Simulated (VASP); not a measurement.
# Be7Te (Pm-3m) in VASP: relaxation of cell and atoms with PBE

Aim: the relaxation of cell and atoms of Be7Te with PBE.

All numbers are computed with VASP 6.6.1; they aren't measurements. Logs are shortened: lines on timing, memory, paths and dates and some standing lists are left out, and cuts for length are marked.

## (1) The cell of the first run

Symmetry: Pm-3m, No. 221, cubic system. Conventional cell: a = 4.700 Å, b = 4.700 Å, c = 4.700 Å, α = 90.00°, β = 90.00°, γ = 90.00°. Be (site symmetry 4mm) has 2 Be at 1.53 to 1.64 Å within 2.0 Å. Within 2.0 Å of Be (site symmetry m-3m) lie 6 Be at 1.53 Å. Te (site symmetry m-3m) has 32 Be at 3.42 to 4.07 Å within 4.5 Å.

The cell was generated, and may not be a known phase.

## (2) Relaxation of cell and atoms, PBE

INCAR

```
SYSTEM = Be7Te
ALGO     = Normal         ! electronic algorithm
EDIFF    = 1E-7           ! SCF threshold, eV
EDIFFG   = -0.08          ! ionic threshold
ENCUT    = 600            ! plane-wave cutoff, eV
GGA      = PE             ! functional
GGA_COMPAT= .FALSE.      
IBRION   = 2              ! ionic algorithm
ISIF     = 3              ! what is computed and relaxed
ISMEAR   = 0              ! smearing method
LASPH    = .TRUE.         ! aspherical terms in the spheres
LCHARG   = .FALSE.        ! write CHGCAR
LREAL    = .FALSE.        ! projectors in reciprocal space
LWAVE    = .FALSE.        ! write WAVECAR
NELM     = 120            ! most SCF steps
NELMIN   = 4            
NSW      = 36             ! ionic steps
PREC     = Accurate       ! precision mode
SIGMA    = 0.2            ! smearing width, eV
```

KPOINTS

```
k-points
0
G
  4 4 4
  0 0 0
```

POSCAR

```
Be7Te
1.0
    4.7004657900      0.0000000000      0.0000000000
    0.0000000000      4.7004657900      0.0000000000
    0.0000000000      0.0000000000      4.7004657900
Be Te
7 1
Direct
    0.1746695600      0.5000000000      0.5000000000
    0.8253304400      0.5000000000      0.5000000000
    0.5000000000      0.1746695600      0.5000000000
    0.5000000000      0.8253304400      0.5000000000
    0.5000000000      0.5000000000      0.1746695600
    0.5000000000      0.5000000000      0.8253304400
    0.5000000000      0.5000000000      0.5000000000
    0.0000000000      0.0000000000      0.0000000000
```

Potentials or basis: VASP PAW PBE potentials, release 64 (Be, Te).

Command:

```
> cat potpaw_PBE.64/Be/POTCAR potpaw_PBE.64/Te/POTCAR > POTCAR
> mpirun -np 1 vasp_std > vasp.out
```

OUTCAR:

```text
SYSTEM = Be7Te
   EDIFF = 1E-7
   EDIFFG = -0.08
   ENCUT = 600
   GGA = PE
   IBRION = 2
   ISIF = 3
   ISMEAR = 0
   LASPH = .TRUE.
   LREAL = .FALSE.
   NELM = 120
   NELMIN = 4
   NSW = 36
   PREC = Accurate

 ion  position               nearest neighbor table
   1  0.175  0.500  0.500-   7 1.53   2 1.64   4 2.16   5 2.16   6 2.16   3 2.16
   2  0.825  0.500  0.500-   7 1.53   1 1.64   4 2.16   5 2.16   6 2.16   3 2.16
   3  0.500  0.175  0.500-   7 1.53   4 1.64   1 2.16   5 2.16   6 2.16   2 2.16
   4  0.500  0.825  0.500-   7 1.53   3 1.64   1 2.16   5 2.16   6 2.16   2 2.16
   5  0.500  0.500  0.175-   7 1.53   6 1.64   3 2.16   4 2.16   1 2.16   2 2.16
   6  0.500  0.500  0.825-   7 1.53   5 1.64   3 2.16   4 2.16   1 2.16   2 2.16
   7  0.500  0.500  0.500-   1 1.53   2 1.53   3 1.53   4 1.53   5 1.53   6 1.53
   8  0.000  0.000  0.000-

  LATTYP: Found a simple cubic cell.
 ALAT       =     4.7004657900

  Lattice vectors:

 A1 = (   4.7004657900,   0.0000000000,   0.0000000000)
 A2 = (   0.0000000000,   4.7004657900,   0.0000000000)
 A3 = (   0.0000000000,   0.0000000000,   4.7004657900)

Analysis of symmetry for initial positions (statically):
=====================================================================
 Subroutine PRICEL returns:
 Original cell was already a primitive cell.

 Routine SETGRP: Setting up the symmetry group for a
 simple cubic supercell.

 Subroutine GETGRP returns: Found 48 space group operations
 (whereof 48 operations were pure point group operations)
 out of a pool of 48 trial point group operations.

The static configuration has the point symmetry O_h .

Analysis of symmetry for dynamics (positions and initial velocities):
=====================================================================
 Subroutine PRICEL returns:
 Original cell was already a primitive cell.

 Routine SETGRP: Setting up the symmetry group for a
 simple cubic supercell.

 Subroutine GETGRP returns: Found 48 space group operations
 (whereof 48 operations were pure point group operations)
 out of a pool of 48 trial point group operations.

The dynamic configuration has the point symmetry O_h .

 Subroutine INISYM returns: Found 48 space group operations
 (whereof 48 operations are pure point group operations),
 and found     1 'primitive' translations

----------------------------------------------------------------------------------------

                                     Primitive cell

  volume of cell :     103.8539

[... 56 lines left out ...]
            Coordinates               Weight
  0.000000  0.000000  0.000000      1.000000
  0.250000  0.000000  0.000000      6.000000
  0.500000  0.000000  0.000000      3.000000
  0.250000  0.250000  0.000000     12.000000
  0.500000  0.250000  0.000000     12.000000
  0.500000  0.500000  0.000000      3.000000
  0.250000  0.250000  0.250000      8.000000
  0.500000  0.250000  0.250000     12.000000
  0.500000  0.500000  0.250000      6.000000
  0.500000  0.500000  0.500000      1.000000
   k-points           NKPTS =     10   k-points in BZ     NKDIM =     10   number of bands    NBANDS=     15
   number of dos      NEDOS =    301   number of ions     NIONS =      8
   total plane-waves  NPLWV =  64000
   dimension x,y,z NGX =    40 NGY =   40 NGZ =   40
   dimension x,y,z NGXF=    80 NGYF=   80 NGZF=   80
   ions per type =               7   1
   NGX,Y,Z   is equivalent  to a cutoff of  14.15, 14.15, 14.15 a.u.
   NGXF,Y,Z  is equivalent  to a cutoff of  28.29, 28.29, 28.29 a.u.
 SYSTEM =  Be7Te
   PREC   = accura    normal or accurate (medium, high low for compatibility)
   ISTART =      0    job   : 0-new  1-cont  2-samecut
   ICHARG =      2    charge: 1-file 2-atom 10-const
   ISPIN  =      1    spin polarized calculation?
   LNONCOLLINEAR =      F non collinear calculations
   LSORBIT =      F    spin-orbit coupling
   LASPH  =      T    aspherical Exc in radial PAW
   ENCUT  =  600.0 eV  44.10 Ry    6.64 a.u.   9.39  9.39  9.39*2*pi/ulx,y,z
   NELM   =    120;   NELMIN=  4; NELMDL= -5     # of ELM steps
   EDIFF  = 0.1E-06   stopping-criterion for ELM
   LREAL  =      F    real-space projection
   EDIFFG = -.8E-01   stopping-criterion for IOM
   NSW    =     36    number of steps for IOM
   IBRION =      2    ionic relax: 0-MD 1-quasi-New 2-CG
   NFREE  =      1    steps in history (QN), initial steepest desc. (CG)
   ISIF   =      3    stress and relaxation
   ISYM   =      2    0-nonsym 1-usesym 2-fastsym
   POTIM  = 0.5000    time-step for ionic-motion
   TEBEG  =    0.0;   TEEND  =   0.0 temperature during run
   PSTRESS=    0.0 pullay stress
   NELECT =      20.0000    total number of electrons
   NUPDOWN=      -1.0000    fix difference up-down
   EMIN   =  10.00;   EMAX   =-10.00  energy-range for DOS
   EFERMI =   0.00;   METHOD = LEGACY
   ISMEAR =     0;   SIGMA  =   0.20  broadening in eV -4-tet -1-fermi 0-gaus
   EFERMI_NEDOS =   21; number of points for ismear=-14 and -15
   IALGO  =     38    algorithm
   IMIX   =      4    mixing-type and parameters
     AMIX     =   0.40;   BMIX     =  1.00
     AMIX_MAG =   1.60;   BMIX_MAG =  1.00
  volume/ion in A,a.u.               =      12.98        87.61
  Fermi-wavevector in a.u.,A,eV,Ry     =   0.945389  1.786526 12.160351  0.893761
  Thomas-Fermi vector in A             =   2.073286
   LORBIT       =      0    0 simple, 1 ext, 2 COOP (PROOUT), +10 PAW based schemes
   GGA     = PE    functional components
   LHFCALC =     F    Hartree Fock is set to
   AEXX    =    0.0000 exact exchange contribution
   IVDW    =     0    specifies the selected vdW correction
   LEPSILON=     F    determine dielectric tensor
   LRPA    =     F    only Hartree local field effects (RPA)
 conjugate gradient relaxation of ions
 non-spin polarized calculation
 Gauss-broadening in eV      SIGMA  =   0.20
  energy-cutoff  :      600.00
  volume of cell :      103.85
 maximum number of plane-waves:      3495
 NGX is ok and might be reduce to    40

--------------------------------------- Ionic step        1  -------------------------------------------

 number of electron      20.0000000 magnetization

 Free energy of the ion-electron system (eV)
  ---------------------------------------------------
  ext. energy  EPLUGINS =         0.00000000
  ---------------------------------------------------
  free energy    TOTEN  =       -11.34457122 eV

  energy without entropy =      -11.26295836  energy(sigma->0) =      -11.30376479

 E-fermi :   3.8353     XC(G=0):  -9.3361

 val. band max:        3.8217092628   @ k =   0.5000   0.5000   0.2500
 cond. band min:       3.8749557909   @ k =   0.5000   0.2500   0.0000
 fundamental gap:      0.0532465281
 Fermi energy:         3.8352868062
[... 658 lines left out ...]
--------------------------------------- Ionic step        8  -------------------------------------------

 number of electron      20.0000003 magnetization

 Free energy of the ion-electron system (eV)
  ---------------------------------------------------
  ext. energy  EPLUGINS =         0.00000000
  ---------------------------------------------------
  free energy    TOTEN  =       -17.81456060 eV

  energy without entropy =      -17.67194351  energy(sigma->0) =      -17.74325205

 E-fermi :   0.1784     XC(G=0):  -7.3003

 val. band max:        0.1421560217   @ k =   0.2500   0.2500   0.0000
 cond. band min:       0.1935428087   @ k =   0.5000   0.5000   0.2500
 fundamental gap:      0.0513867870
 Fermi energy:         0.1783521194
[... 213 lines left out ...]
  FREE ENERGIE OF THE ION-ELECTRON SYSTEM (eV)
  ---------------------------------------------------
  free  energy   TOTEN  =       -17.8145605992 eV

  energy  without entropy=      -17.6719435094  energy(sigma->0) =      -17.74325205

 reached required accuracy - stopping structural energy minimisation
```

CONTCAR:

```text
Be7Te
   1.00000000000000
     5.7303681884538147   -0.0000000000000000   -0.0000000000000000
     0.0000000000000000    5.7303681884538147   -0.0000000000000000
     0.0000000000000000    0.0000000000000000    5.7303681884538147
  Be              Te
     7     1
Direct
     0.1766050980173287    0.5000000000000000    0.5000000000000000
     0.8233949019826714    0.5000000000000000    0.5000000000000000
     0.5000000000000000    0.1766050980173287    0.5000000000000000
     0.5000000000000000    0.8233949019826714    0.5000000000000000
     0.5000000000000000    0.5000000000000000    0.1766050980173287
     0.5000000000000000    0.5000000000000000    0.8233949019826714
     0.5000000000000000    0.5000000000000000    0.5000000000000000
     0.0000000000000000    0.0000000000000000    0.0000000000000000

  0.00000000E+00  0.00000000E+00  0.00000000E+00
  0.00000000E+00  0.00000000E+00  0.00000000E+00
  0.00000000E+00  0.00000000E+00  0.00000000E+00
  0.00000000E+00  0.00000000E+00  0.00000000E+00
  0.00000000E+00  0.00000000E+00  0.00000000E+00
  0.00000000E+00  0.00000000E+00  0.00000000E+00
  0.00000000E+00  0.00000000E+00  0.00000000E+00
  0.00000000E+00  0.00000000E+00  0.00000000E+00
```

It took 2.6 min on 1 thread of Intel Xeon 8481C, shared host; peak memory 0.25 GiB.

What came out:

| Quantity | Value |
| --- | --- |
| Free energy | -17.8146 eV |
| Relaxed volume | 23.52 Å³/atom |
| Relaxed cell | a = 5.730 Å, b = 5.730 Å, c = 5.730 Å, α = 90.00°, β = 90.00°, γ = 90.00° |
| Space group after relaxing (to 0.1 Å) | Pm-3m (No. 221) |
| Energy gained by relaxing | 808.7 meV/atom |
| Ionic steps | 8 |
| Pressure after relaxing | 0.0 GPa |
| Band gap on the k mesh | zero (bands 10 and 11 overlap by 0.34 eV) |

Step by step:
```csv
step,energy change (eV),largest force (eV/Å),pressure (GPa),volume (Å³)
1,0.0000,0.0628,38.06,103.85
2,-5.9707,0.4625,5.73,157.44
3,-6.3881,0.4370,1.77,176.15
4,-6.1712,0.3104,-2.68,217.88
5,-6.4489,0.4033,-0.20,189.88
6,-6.4500,0.4094,0.06,187.82
7,-6.4680,0.1273,-0.02,188.28
8,-6.4700,0.0001,-0.01,188.17
```

Final structure:
```
Be Te
1.0
     5.73037    0.00000    0.00000
     0.00000    5.73037    0.00000
     0.00000    0.00000    5.73037
Be Te
7 1
Direct
  0.17661 0.50000 0.50000
  0.82339 0.50000 0.50000
  0.50000 0.17661 0.50000
  0.50000 0.82339 0.50000
  0.50000 0.50000 0.17661
  0.50000 0.50000 0.82339
  0.50000 0.50000 0.50000
  0.00000 0.00000 0.00000
```

Levels at points of the mesh, in eV from the Fermi level:
```tsv
k point	band 6	band 7	band 8	band 9	band 10	band 11	band 12	band 13	band 14	band 15
(0.00, 0.00, 0.00)	-1.39	-1.30	-1.30	-0.17	-0.17	-0.17	2.70	2.70	2.70	3.48
(0.50, 0.00, 0.00)	-1.91	-1.20	-0.62	-0.62	-0.04	0.43	1.85	1.85	2.69	2.80
(0.50, 0.50, 0.00)	-1.29	-0.37	-0.37	-0.31	0.17	0.17	0.19	1.16	1.16	4.10
(0.50, 0.50, 0.50)	-1.40	-1.40	-1.40	0.04	0.04	0.04	1.73	1.73	1.73	5.68
```

Caveat: the volume moved by over 15 % at a fixed basis, so the end points are rough; semilocal functionals underestimate gaps, and a narrow one can read as zero; spin-orbit coupling is left out, which moves the levels of the heavy elements.

The gap in the log of VASP goes by the Fermi energy; the results here count the filled bands.